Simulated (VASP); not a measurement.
Write the native input for VASP 6.6.1 that does the following.

```
Task                    : single point
Functional              : PBE
Potentials or basis     : VASP PAW PBE potentials, release 64 (Cs_sv, Na_pv, B)
Cutoff                  : 520 eV
k mesh                  : 12 × 12 × 6
Occupations             : gaussian, width 0.1 eV
Spin                    : no spin polarisation
Dipole correction       : no
k mesh for the DOS      : 18 × 18 × 9
Occupations for the DOS : tetrahedron
Further INCAR settings  : ALGO = Normal; EDIFF = 1e-07; NBANDS = 32
```

The system is Cs2NaB6.

```
Cs Na B
1.0
     5.52078    0.00000    0.00000
    -2.76039    4.78114    0.00000
     0.00000    0.00000    6.47615
Cs Na B
2 1 6
Cartesian
  0.0000 3.1874 3.2381
  2.7604 1.5937 3.2381
  0.0000 0.0000 0.0000
  2.7604 2.6180 0.0000
  1.8733 1.0816 0.0000
  3.6474 1.0816 0.0000
  0.0000 2.1631 0.0000
  0.8871 3.6996 0.0000
  -0.8871 3.6996 0.0000
```

The input as run:

POSCAR

```
Cs2NaB6
1.0
    5.5207848795      0.0000000000      0.0000000000
   -2.7603924397      4.7811399545      0.0000000000
    0.0000000000      0.0000000000      6.4761494499
Cs Na B
2 1 6
Direct
    0.3333333333      0.6666666667      0.5000000000
    0.6666666667      0.3333333333      0.5000000000
    0.0000000000      0.0000000000      0.0000000000
    0.7737839771      0.5475679541      0.0000000000
    0.4524320459      0.2262160229      0.0000000000
    0.7737839771      0.2262160229      0.0000000000
    0.2262160229      0.4524320459      0.0000000000
    0.5475679541      0.7737839771      0.0000000000
    0.2262160229      0.7737839771      0.0000000000
```

INCAR.step1

```
  PREC = Accurate
  ENCUT = 520
  EDIFF = 1E-7
  ISMEAR = 0
  SIGMA = 0.1
  LREAL = F
  LASPH = T
  NELM = 60
  ALGO = Normal
  ISIF = 2
  LWAVE = F
  LCHARG = T
  GGA = PE
  NBANDS = 32
```

KPOINTS.step1

```
Automatic mesh
0
Gamma
  12 12 6
```

INCAR.step2

```
  PREC = Accurate
  ENCUT = 520
  EDIFF = 1E-7
  ISMEAR = -5
  SIGMA = 0.1
  LREAL = F
  LASPH = T
  NELM = 60
  ALGO = Normal
  ISIF = 2
  LWAVE = F
  LCHARG = F
  GGA = PE
  LORBIT = 11
  NBANDS = 32
  NEDOS = 2001
  ICHARG = 11
```

KPOINTS.step2

```
Automatic mesh
0
Gamma
  18 18 9
```

Potentials or basis: VASP PAW PBE potentials, release 64 (Cs_sv, Na_pv, B).

Command:

```console
$ cat potpaw_PBE.64/Cs_sv/POTCAR potpaw_PBE.64/Na_pv/POTCAR potpaw_PBE.64/B/POTCAR > POTCAR
$ cp INCAR.step1 INCAR
$ cp KPOINTS.step1 KPOINTS
$ mpirun -np 1 vasp_std > vasp.out
$ cp INCAR.step2 INCAR
$ cp KPOINTS.step2 KPOINTS
$ mpirun -np 1 vasp_std > vasp.out
```

Results of the run:

| Quantity | Value |
| --- | --- |
| Valence electrons inside the program's atomic spheres | Cs 6.64; Na 6.28; B 1.68 |

Caveat: an odd number of electrons without spin polarisation forces a metal; a magnetic or distorted state may lie lower.

Run time: 10 min on 1 thread of Intel(R) Xeon(R) 6975P-C (Granite Rapids) (shared host), peak memory 0.86 GiB.
